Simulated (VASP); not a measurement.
# TiO2 (R-3m) in VASP: a series of runs, part 2 of 2

VASP 6.6.1.

## 3. Single point, PBEsol

This run uses another cell than the first one, of 11.67 Å³/atom.

INCAR

```
PREC = Accurate
ENCUT = 520
EDIFF = 1E-6
ISMEAR = 0
SIGMA = 0.01
LREAL = F
LASPH = T
NELM = 80
ALGO = Normal
ISIF = 2
LWAVE = F
LCHARG = F
GGA = PS
NBANDS = 19
```

KPOINTS

```
regular mesh
0
Gamma
  5 5 5
```

POSCAR

```
TiO2
1.0
    1.4686267714      0.8479109430      4.6866367321
   -1.4686267714      0.8479109430      4.6866367321
    0.0000000000     -1.6958252424      4.6866361248
Ti O
1 2
Direct
    0.0000000000      0.0000000000      0.0000000000
    0.5982133584      0.5982133584      0.5982133584
    0.4017866416      0.4017866416      0.4017866416
```

Potentials or basis: VASP PAW PBE potentials, release 64 (Ti_sv, O).

Launch:

```
cat potpaw_PBE.64/Ti_sv/POTCAR potpaw_PBE.64/O/POTCAR > POTCAR
mpirun -np 1 vasp_std > vasp.out
```

OUTCAR:

```text
PREC = Accurate
   ENCUT = 520
   EDIFF = 1E-6
   ISMEAR = 0
   LREAL = F
   LASPH = T
   NELM = 80
   ISIF = 2
   GGA = PS

 ion  position               nearest neighbor table
   1  0.000  0.000  0.000-   2 1.95   2 1.95   3 1.95   3 1.95   2 1.95   3 1.95
   2  0.598  0.598  0.598-   1 1.95   1 1.95   1 1.95
   3  0.402  0.402  0.402-   1 1.95   1 1.95   1 1.95

  LATTYP: Found a trigonal (rhomboedric) cell.
 ALAT       =     4.9840125822
 COS(alpha) =     0.8263420712

  Lattice vectors:

 A1 = (   1.4686267714,   0.8479109430,   4.6866367321)
 A2 = (  -1.4686267714,   0.8479109430,   4.6866367321)
 A3 = (   0.0000000000,  -1.6958252424,   4.6866361248)

Analysis of symmetry for initial positions (statically):
=====================================================================
 Subroutine PRICEL returns:
 Original cell was already a primitive cell.

 Routine SETGRP: Setting up the symmetry group for a
 trigonal (rhombohedral) supercell.

 Subroutine GETGRP returns: Found 12 space group operations
 (whereof 12 operations were pure point group operations)
 out of a pool of 12 trial point group operations.

The static configuration has the point symmetry D_3d.

Analysis of symmetry for dynamics (positions and initial velocities):
=====================================================================
 Subroutine PRICEL returns:
 Original cell was already a primitive cell.

 Routine SETGRP: Setting up the symmetry group for a
 trigonal (rhombohedral) supercell.

 Subroutine GETGRP returns: Found 12 space group operations
 (whereof 12 operations were pure point group operations)
 out of a pool of 12 trial point group operations.

The dynamic configuration has the point symmetry D_3d.
[... 107 lines left out ...]
   NUPDOWN=      -1.0000    fix difference up-down
   EMIN   =  10.00;   EMAX   =-10.00  energy-range for DOS
   EFERMI =   0.00;   METHOD = LEGACY
   ISMEAR =     0;   SIGMA  =   0.01  broadening in eV -4-tet -1-fermi 0-gaus
   EFERMI_NEDOS =   21; number of points for ismear=-14 and -15
   IALGO  =     38    algorithm
   IMIX   =      4    mixing-type and parameters
     AMIX     =   0.40;   BMIX     =  1.00
     AMIX_MAG =   1.60;   BMIX_MAG =  1.00
  volume/ion in A,a.u.               =      11.67        78.77
  Fermi-wavevector in a.u.,A,eV,Ry     =   1.443401  2.727632 28.346463  2.083406
  Thomas-Fermi vector in A             =   2.561813
   LORBIT       =      0    0 simple, 1 ext, 2 COOP (PROOUT), +10 PAW based schemes
   GGA     = PS    functional components
   LHFCALC =     F    Hartree Fock is set to
   AEXX    =    0.0000 exact exchange contribution
   IVDW    =     0    specifies the selected vdW correction
   LEPSILON=     F    determine dielectric tensor
   LRPA    =     F    only Hartree local field effects (RPA)
 non-spin polarized calculation
 Gauss-broadening in eV      SIGMA  =   0.01
  energy-cutoff  :      520.00
  volume of cell :       35.02
 maximum number of plane-waves:       962
 NGX is ok and might be reduce to    40

 number of electron      23.9999996 magnetization

 Free energy of the ion-electron system (eV)
  ---------------------------------------------------
  ext. energy  EPLUGINS =         0.00000000
  ---------------------------------------------------
  free energy    TOTEN  =       -27.59040327 eV

  energy without entropy =      -27.59040327  energy(sigma->0) =      -27.59040327

 E-fermi :   3.1802     XC(G=0): -10.7031

 val. band max:        2.9607853640   @ k =   0.2000  -0.0000   0.0000
 cond. band min:       5.4447327823   @ k =   0.0000   0.0000   0.0000
 fundamental gap:      2.4839474183
 Fermi energy:         3.1801582129

 k-point     1 :       0.0000    0.0000    0.0000
  band No.  band energies     occupation
      1     -53.2907      2.00000
      2     -29.6892      2.00000
      3     -29.3634      2.00000
      4     -29.3634      2.00000
      5     -14.9458      2.00000
      6     -12.8432      2.00000
[... 395 lines left out ...]
      6     -13.3123      2.00000
[... 11 lines left out ...]
     18      13.2838      0.00000
     19      14.9371      0.00000

------------------------ aborting loop because EDIFF is reached ----------------------------------------

  FORCE on cell =-STRESS in cart. coord.  units (eV):
  Direction    XX          YY          ZZ          XY          YZ          ZX
  --------------------------------------------------------------------------------------
  -------------------------------------------------------------------------------------
  Total        1.0748707      1.0748707      0.9454453      0.0000000      0.0000000      0.0000000
  in kB       49.1803960     49.1803960     43.2585764      0.0000000      0.0000014      0.0000000
  external PRESSURE =      47.2064561 kB  Pullay stress =       0.0000000 kB

 VOLUME and BASIS-vectors are now :
 -----------------------------------------------------------------------------
  energy-cutoff  :      520.00
  volume of cell :       35.02
      direct lattice vectors                 reciprocal lattice vectors
     1.468626771  0.847910943  4.686636732     0.340454096  0.196561247  0.071124260
    -1.468626771  0.847910943  4.686636732    -0.340454096  0.196561247  0.071124260
     0.000000000 -1.695825242  4.686636125     0.000000000 -0.393122545  0.071124119

 POSITION                                       TOTAL-FORCE (eV/Angst)
 -----------------------------------------------------------------------------------
      0.00000      0.00000      0.00000         0.000000      0.000000     -0.000000
      0.00000     -0.00000      8.41083         0.000000      0.000000     -0.063703
      0.00000     -0.00000      5.64908         0.000000     -0.000000      0.063703
 -----------------------------------------------------------------------------------
    total drift:                                0.000000      0.000000     -0.000000

  FREE ENERGIE OF THE ION-ELECTRON SYSTEM (eV)
  ---------------------------------------------------
  free  energy   TOTEN  =       -27.5904032735 eV

  energy  without entropy=      -27.5904032735  energy(sigma->0) =      -27.59040327
```

stdout:

```text
POSCAR found type information on POSCAR TiO
 POSCAR found :  2 types and       3 ions
 scaLAPACK will be used
 -----------------------------------------------------------------------------
|                                                                             |
|                                                                             |
|     You enforced a specific xc type in the INCAR file but a different       |
|     I HOPE YOU KNOW WHAT YOU ARE DOING!                                     |
|                                                                             |
 -----------------------------------------------------------------------------

 LDA part: xc-table for (Slater+PW92), standard interpolation
 POSCAR, INCAR and KPOINTS ok, starting setup
 FFT: planning ... GRIDC
 FFT: planning ... GRID_SOFT
 FFT: planning ... GRID
 WAVECAR not read
 entering main loop
```

Wall time 23 s (1 thread of AMD EPYC 9R45 (Zen 5), shared host); peak memory 0.2 GiB.

Results:

```yaml
Free_energy: -27.5904 eV
Pressure: 4.7 GPa
Largest_force: 0.064 eV/Å
Band_gap_on_the_k_mesh: 2.48 eV (least direct gap 2.77 eV)
```

Forces in eV/Å, atoms in the order of the input:
```
Ti   0.000  0.000  0.000
O    0.000  0.000 -0.064
O    0.000  0.000  0.064
```

Stress tensor (GPa, compression positive):
```
4.92 0.00 0.00
0.00 4.92 0.00
0.00 0.00 4.33
```

Levels at points of the mesh, in eV from the valence-band top:
```tsv
k point	band 9	band 10	band 11	band 12	band 13	band 14	band 15	band 16
(0.00, 0.00, 0.00)	-4.07	-0.54	-0.54	-0.29	2.48	2.48	4.21	6.97
```

Caveat: the k points lie up to 0.50 Å⁻¹ apart; the PAW data sets were made with another functional, which shifts forces and pressure a little. A k mesh can miss the band edges.

## 4. Single point, PBEsol

This run uses another cell than the first one, of 11.34 Å³/atom.

INCAR

```
ALGO = Normal ; EDIFF = 1E-6
ENCUT = 520 ; GGA = PS
ISIF = 2 ; ISMEAR = 0
LASPH = True ; LCHARG = False
LREAL = False ; LWAVE = False
NBANDS = 19 ; NELM = 100
PREC = Accurate ; SIGMA = 0.01
```

KPOINTS

```
k-points
0
Gamma
  5 5 5
```

POSCAR

```
TiO2
1.0
    1.4640375425      0.8452613752      4.5829650210
   -1.4640375425      0.8452613752      4.5829650210
    0.0000000000     -1.6905260326      4.5829644157
Ti O
1 2
Direct
    0.0000000000      0.0000000000      0.0000000000
    0.5966158273      0.5966158273      0.5966158273
    0.4033841727      0.4033841727      0.4033841727
```

Launch:

```
cat potpaw_PBE.64/Ti_sv/POTCAR potpaw_PBE.64/O/POTCAR > POTCAR
mpirun -np 1 vasp_std > vasp.out
```

Run time: 18 s. Hardware: 1 thread of AMD EPYC 9R45 (Zen 5), shared host; peak memory 0.16 GiB.

Results (log left out):

```
Free energy            : -27.5583 eV
Pressure               : 6.8 GPa
Largest force          : 0.065 eV/Å
Band gap on the k mesh : 2.43 eV (least direct gap 2.69 eV)
```

Forces in eV/Å, atoms in the order of the input:
```
Ti   0.000  0.000  0.000
O    0.000  0.000 -0.065
O    0.000  0.000  0.065
```

Stress tensor (GPa, compression positive):
```
6.95 0.00 0.00
0.00 6.95 0.00
0.00 0.00 6.38
```

Levels at points of the mesh, in eV from the valence-band top:
| k point | band 10 | band 11 | band 12 | band 13 | band 14 | band 15 |
| --- | --- | --- | --- | --- | --- | --- |
| (0.00, 0.00, 0.00) | -0.63 | -0.63 | -0.25 | 2.43 | 2.43 | 4.15 |

Caveat: the k points lie up to 0.50 Å⁻¹ apart; the PAW data sets were made with another functional, which shifts forces and pressure a little. A k mesh can miss the band edges.

## 5. The runs side by side

| cell | gap on the mesh (eV) | pressure (GPa) | largest force (eV/Å) |
| --- | --- | --- | --- |
| a = 4.816 Å, angles 35.3°, 3 atoms, atomic positions A | 2.40 | 8.8 | 0.07 |
| a = 4.984 Å, angles 34.3°, 3 atoms, atomic positions B | 2.48 | 4.7 | 0.06 |
| a = 4.885 Å, angles 34.9°, 3 atoms, atomic positions C | 2.43 | 6.8 | 0.07 |

Alike in all rows: task single point; level PBEsol; potentials or basis VASP PAW PBE potentials, release 64 (Ti_sv, O); no spin polarisation; k mesh 5 × 5 × 5; cutoff (eV) 520; smearing gaussian 0.01 eV.

Caveats: all runs use coarse meshes; the PAW data sets were made with another functional, which shifts forces and pressure a little.

Absolute energies hang on the potentials; compare differences alone.
